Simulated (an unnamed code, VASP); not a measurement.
One calculation of Ag, two programs

File INCAR:

```
ALGO = Normal
EDIFF = 1E-6
ENCUT = 500
GGA = PE
GGA_COMPAT = F
ISIF = 2
ISMEAR = -5
LASPH = T
LCHARG = F
LREAL = F
LWAVE = F
NBANDS = 30
NELM = 120
PREC = Accurate
SIGMA = 0.1
```

Contents of KPOINTS:

```
k-points
0
Gamma
  7 7 2
```

The input POSCAR:

```
Ag
1.0
    2.8842319100      0.0000000000      0.0000000000
   -1.4421159500      2.4978155800      0.0000000000
    0.0000000000      0.0000000000      9.9931810200
Ag
4
Direct
    0.3333000000      0.6667000000      0.2500000000
    0.6666000000      0.3333000000      0.7500000000
    0.0000000000      0.0000000000      0.0000000000
    0.0000000000      0.0000000000      0.5000000000
```

Input for the unnamed code:

```yaml
crystal:
  lattice:
    - [2.88423191, 0.0, 0.0]
    - [-1.44211595, 2.49781558, 0.0]
    - [0.0, 0.0, 9.99318102]
  atoms:
    - { symbol: Ag, position: [0.3333, 0.6667, 0.25] }
    - { symbol: Ag, position: [0.6666, 0.3333, 0.75] }
    - { symbol: Ag, position: [0.0, 0.0, 0.0] }
    - { symbol: Ag, position: [0.0, 0.0, 0.5] }
  symmetry: { tolerance: 0.0003 }
kpoints:
  mp_grid: { grid: [7, 7, 2], shift: [0, 0, 0] }
magnetization:
  spin_polarized: false
scf:
  occupations: { method: tetrahedron }
hamiltonian:
  pseudopotentials: { kind: paw }
  xc: pbe
basis:
  ecutwfc: "600 eV"
output:
  forces: true
  stress: true
  eigenvalues: true
```

Alike in both runs: task single point; functional PBE; k mesh 7 × 7 × 2; occupations tetrahedron; no spin polarisation.

|  | VASP | unnamed code |
| --- | --- | --- |
| version | VASP 6.6.1 | unnamed code |
| potentials or method | VASP PAW PBE potentials, release 64 (Ag) | PAW plane waves |
| plane-wave cutoff (eV) | 500 | 600 |
| valence electrons in the cell | 44 | 76 |

The unnamed code gave:

* gap on the k mesh at the Fermi level (eV): none
* pressure (GPa): -0.5
* traceless stress, the component that is largest in VASP (GPa): -3.52

Problem. Estimate VASP's values.

Solution. gap on the k mesh at the Fermi level (eV): none; pressure (GPa): -0.6; traceless stress, the component that is largest in VASP (GPa): -3.48.

A gap of «none» marks a metal or a gap that the smearing closes. VASP's potentials hold 44 valence electrons a cell and the unnamed code's 76, so a difference there can come from the potentials and not from the codes. The unnamed code's warnings: band table not solved further, structure snapped to symmetry, tetrahedron derivatives may miss energy slope.
